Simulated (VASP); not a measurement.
Here is a VASP 6.6.1 calculation.

Contents of INCAR:

```
SYSTEM = BP
PREC = Accurate ; ENCUT = 420
EDIFF = 1E-6 ; ISMEAR = 0
SIGMA = 0.04 ; LREAL = .False.
LASPH = .True. ; NELM = 120
ALGO = Normal ; ISIF = 2
LWAVE = .False. ; LCHARG = .False.
LDIPOL = .True. ; IDIPOL = 3
DIPOL = 0.5 0.5 0.645 ; GGA = PS
IVDW = 13 ; NBANDS = 11
GGA_COMPAT = .False. ; NELMDL = -8
```

The input KPOINTS:

```
regular mesh
0
Gamma
  12 12 1
  0 0 0
```

Contents of POSCAR:

```
BP
1.0
    3.1603592210      0.0000000000      0.0000000000
   -1.5801796105      2.7369513705      0.0000000000
    0.0000000000      0.0000000000     21.3200000000
B P
1 1
Direct
    0.0000000000      0.0000000000      0.6456342158
    0.3333333333      0.6666666667      0.6449774925
```

Potentials or basis: VASP PAW PBE potentials, release 64 (B, P).

Run with:

```sh
$ cat potpaw_PBE.64/B/POTCAR potpaw_PBE.64/P/POTCAR > POTCAR
$ mpirun -np 1 vasp_std > vasp.out
```

(1) What does it give for the band gap on the k mesh?

(2) Predict the largest force.

(3) What does it give for the dispersion energy per atom?

Answers

(1) 0.83 eV.

(2) 0.034 eV/Å.

(3) -0.071 eV.

Caveat: the PAW data sets were made with another functional, which shifts forces and pressure a little.

Time and hardware: the PBEsol+D4 single point behind this (2 atoms in its input) took 86 s on one MPI rank of AMD EPYC 7R13. The host was shared, so the time is rough.
